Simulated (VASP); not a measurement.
# NaAl (Pm-3m) in VASP: relaxation of cell and atoms with PBE

Aim: the relaxation of cell and atoms of NaAl with PBE.

Everything below comes from runs of VASP 6.6.1. Logs are shortened: lines on timing, memory, paths and dates and some standing lists are left out, and cuts for length are marked.

## 1. The cell of the first run

It takes space group Pm-3m (No. 221, cubic). Conventional cell: a = 3.596 Å, b = 3.596 Å, c = 3.596 Å, α = 90.00°, β = 90.00°, γ = 90.00°. Na (site symmetry m-3m) has 8 Al at 3.11 Å and 6 Na at 3.60 Å within 4.1 Å. Within 4.1 Å of Al (site symmetry m-3m) lie 8 Na at 3.11 Å and 6 Al at 3.60 Å.

## 2. Relaxation of cell and atoms, PBE

INCAR

```
ALGO = Fast ; EDIFF = 1E-6
EDIFFG = -0.01 ; ENCUT = 600
GGA = PE ; IBRION = 2
ISIF = 3 ; ISMEAR = 0
LASPH = T ; LCHARG = F
LREAL = F ; LWAVE = F
NELM = 60 ; NSW = 100
PREC = Accurate ; SIGMA = 0.1
```

KPOINTS

```
k-points
0
Gamma
  16 16 16
```

POSCAR

```
NaAl
1.0
    3.5955725534      0.0000000000      0.0000000000
    0.0000000000      3.5955725534      0.0000000000
    0.0000000000      0.0000000000      3.5955725534
Na Al
1 1
Direct
    0.0000000000      0.0000000000      0.0000000000
    0.5000000000      0.5000000000      0.5000000000
```

Potentials or basis: VASP PAW PBE potentials, release 64 (Na_pv, Al).

On the command line:

```bash
$ cat potpaw_PBE.64/Na_pv/POTCAR potpaw_PBE.64/Al/POTCAR > POTCAR
$ mpirun -np 1 vasp_std > vasp.out
```

OUTCAR:

```text
EDIFF = 1E-6
   EDIFFG = -0.01
   ENCUT = 600
   GGA = PE
   IBRION = 2
   ISIF = 3
   ISMEAR = 0
   LASPH = T
   LREAL = F
   NELM = 60
   NSW = 100
   PREC = Accurate

 ion  position               nearest neighbor table
   1  0.000  0.000  0.000-
   2  0.500  0.500  0.500-

  LATTYP: Found a simple cubic cell.
 ALAT       =     3.5955725534

  Lattice vectors:

 A1 = (   3.5955725534,   0.0000000000,   0.0000000000)
 A2 = (   0.0000000000,   3.5955725534,   0.0000000000)
 A3 = (   0.0000000000,   0.0000000000,   3.5955725534)

Analysis of symmetry for initial positions (statically):
=====================================================================
 Subroutine PRICEL returns:
 Original cell was already a primitive cell.

 Routine SETGRP: Setting up the symmetry group for a
 simple cubic supercell.

 Subroutine GETGRP returns: Found 48 space group operations
 (whereof 48 operations were pure point group operations)
 out of a pool of 48 trial point group operations.

The static configuration has the point symmetry O_h .

Analysis of symmetry for dynamics (positions and initial velocities):
=====================================================================
 Subroutine PRICEL returns:
 Original cell was already a primitive cell.

 Routine SETGRP: Setting up the symmetry group for a
 simple cubic supercell.

 Subroutine GETGRP returns: Found 48 space group operations
 (whereof 48 operations were pure point group operations)
 out of a pool of 48 trial point group operations.

The dynamic configuration has the point symmetry O_h .

 Subroutine INISYM returns: Found 48 space group operations
 (whereof 48 operations are pure point group operations),
 and found     1 'primitive' translations

----------------------------------------------------------------------------------------

                                     Primitive cell

  volume of cell :      46.4841

  direct lattice vectors                    reciprocal lattice vectors
     3.595572553  0.000000000  0.000000000     0.278119822  0.000000000  0.000000000
     0.000000000  3.595572553  0.000000000     0.000000000  0.278119822  0.000000000
     0.000000000  0.000000000  3.595572553     0.000000000  0.000000000  0.278119822

  length of vectors
     3.595572553  3.595572553  3.595572553     0.278119822  0.278119822  0.278119822

  position of ions in fractional coordinates (direct lattice)
     0.000000000  0.000000000  0.000000000
[... 97 lines left out ...]
     AMIX     =   0.40;   BMIX     =  1.00
     AMIX_MAG =   1.60;   BMIX_MAG =  1.00
  volume/ion in A,a.u.               =      23.24       156.85
  Fermi-wavevector in a.u.,A,eV,Ry     =   0.980935  1.853698 13.091974  0.962233
  Thomas-Fermi vector in A             =   2.111903
   LORBIT       =      0    0 simple, 1 ext, 2 COOP (PROOUT), +10 PAW based schemes
   GGA     = PE    functional components
   LHFCALC =     F    Hartree Fock is set to
   AEXX    =    0.0000 exact exchange contribution
   IVDW    =     0    specifies the selected vdW correction
   LEPSILON=     F    determine dielectric tensor
   LRPA    =     F    only Hartree local field effects (RPA)
 conjugate gradient relaxation of ions
 non-spin polarized calculation
 RMM-DIIS sequential band-by-band and
 Gauss-broadening in eV      SIGMA  =   0.10
  energy-cutoff  :      600.00
  volume of cell :       46.48
 maximum number of plane-waves:      1596
 NGX is ok and might be reduce to    30

--------------------------------------- Ionic step        1  -------------------------------------------

 number of electron      10.0000000 magnetization

 number of electron       9.9999999 magnetization

 Free energy of the ion-electron system (eV)
  ---------------------------------------------------
  ext. energy  EPLUGINS =         0.00000000
  ---------------------------------------------------
  free energy    TOTEN  =        -4.38967387 eV

  energy without entropy =       -4.38482122  energy(sigma->0) =       -4.38724755

------------------------ aborting loop because EDIFF is reached ----------------------------------------

  FORCE on cell =-STRESS in cart. coord.  units (eV):
  Direction    XX          YY          ZZ          XY          YZ          ZX
  --------------------------------------------------------------------------------------
  -------------------------------------------------------------------------------------
  Total        0.1133691      0.1133691      0.1133691     -0.0000000      0.0000000      0.0000000
  in kB        3.9075180      3.9075180      3.9075180     -0.0000000      0.0000000      0.0000000
  external PRESSURE =       3.9075180 kB  Pullay stress =       0.0000000 kB
[... 59 lines left out ...]
--------------------------------------- Ionic step        3  -------------------------------------------

 number of electron      10.0000005 magnetization

 Free energy of the ion-electron system (eV)
  ---------------------------------------------------
  ext. energy  EPLUGINS =         0.00000000
  ---------------------------------------------------
  free energy    TOTEN  =        -4.39036837 eV

  energy without entropy =       -4.38545815  energy(sigma->0) =       -4.38791326

 E-fermi :   2.8753     XC(G=0):  -8.4102

 val. band max:        2.8688684209   @ k =   0.3750   0.3750   0.3125
 cond. band min:       2.8755954674   @ k =   0.5000   0.3750   0.1875
 fundamental gap:      0.0067270465
 Fermi energy:         2.8752714911

 k-point     1 :       0.0000    0.0000    0.0000
  band No.  band energies     occupation
      1     -20.9326      2.00000
      2     -20.9326      2.00000
      3     -20.9326      2.00000
      4      -4.0188      2.00000
      5       6.4084      0.00000
      6       6.4084      0.00000
      7       6.4084      0.00000
      8       7.4936      0.00000
      9       7.4936      0.00000
[... 265 lines left out ...]
 k-point    24 :       0.5000    0.1250    0.0000
  band No.  band energies     occupation
      1     -20.9650      2.00000
      2     -20.9341      2.00000
      3     -20.9292      2.00000
      4      -1.9368      2.00000
      5       0.2306      2.00000
      6       6.1199      0.00000
      7       7.7058      0.00000
      8       9.0803      0.00000
      9      10.2601      0.00000

 [... further k-points ...]

------------------------ aborting loop because EDIFF is reached ----------------------------------------

  FORCE on cell =-STRESS in cart. coord.  units (eV):
  Direction    XX          YY          ZZ          XY          YZ          ZX
  --------------------------------------------------------------------------------------
  -------------------------------------------------------------------------------------
  Total        0.0043768      0.0043768      0.0043768      0.0000000      0.0000000     -0.0000000
  in kB        0.1485260      0.1485260      0.1485260      0.0000000      0.0000000     -0.0000000
  external PRESSURE =       0.1485260 kB  Pullay stress =       0.0000000 kB
[... 17 lines left out ...]
  FREE ENERGIE OF THE ION-ELECTRON SYSTEM (eV)
  ---------------------------------------------------
  free  energy   TOTEN  =        -4.3903683717 eV

  energy  without entropy=       -4.3854581528  energy(sigma->0) =       -4.38791326

 reached required accuracy - stopping structural energy minimisation
```

OSZICAR:

```text
N       E                     dE             d eps       ncg     rms          rms(c)
DAV:   1     0.290476996318E+02    0.29048E+02   -0.56814E+03  2971   0.113E+03
DAV:   2    -0.357310403831E+01   -0.32621E+02   -0.32211E+02  3126   0.173E+02
DAV:   3    -0.439148176949E+01   -0.81838E+00   -0.80947E+00  3885   0.329E+01
[... 21 lines left out ...]
RMM:   2    -0.439093009372E+01    0.15569E-02   -0.15340E-03  3268   0.693E-01    0.161E-01
RMM:   3    -0.439039923768E+01    0.53086E-03   -0.81042E-04  3116   0.472E-01    0.166E-02
RMM:   4    -0.439036914673E+01    0.30091E-04   -0.38151E-05  3311   0.107E-01    0.777E-03
RMM:   5    -0.439036850186E+01    0.64487E-06   -0.11486E-05  3155   0.450E-02    0.560E-03
RMM:   6    -0.439036837174E+01    0.13011E-06   -0.16974E-06  2091   0.207E-02
   3 F= -.43903684E+01 E0= -.43879133E+01  d E =-.694504E-03
```

Run time: 56 s. Hardware: 1 thread of Intel Xeon 6975P-C (Granite Rapids), shared host; peak memory 0.23 GiB.

Results:

```yaml
Free_energy: -4.3904 eV
Relaxed_volume: 23.61 Å³/atom
Relaxed_cell: a = 3.614 Å, b = 3.614 Å, c = 3.614 Å, α = 90.00°, β = 90.00°, γ = 90.00°
Space_group_after_relaxing_to_0.1_Å: Pm-3m (No. 221)
Energy_gained_by_relaxing: 0.3 meV/atom
Ionic_steps: 3
Pressure_after_relaxing: 0.0 GPa
Band_gap_on_the_k_mesh: zero (bands 5 and 6 overlap by 4.65 eV)
```

Step by step:
| step | energy change (eV) | largest force (eV/Å) | pressure (GPa) | volume (Å³) |
| --- | --- | --- | --- | --- |
| 1 | 0.0000 | 0.0000 | 0.39 | 46.48 |
| 2 | -0.0006 | 0.0000 | 0.18 | 46.87 |
| 3 | -0.0007 | 0.0000 | 0.01 | 47.21 |

Final structure:
```cif
data_structure
_symmetry_space_group_name_H-M 'P 1'
_symmetry_Int_Tables_number 1
_cell_length_a 3.6143
_cell_length_b 3.6143
_cell_length_c 3.6143
_cell_angle_alpha 90.000
_cell_angle_beta 90.000
_cell_angle_gamma 90.000
_cell_volume 47.21
loop_
_atom_site_label
_atom_site_type_symbol
_atom_site_fract_x
_atom_site_fract_y
_atom_site_fract_z
_atom_site_occupancy
Na1 Na 0.00000 0.00000 0.00000 1
Al1 Al 0.50000 0.50000 0.50000 1
```
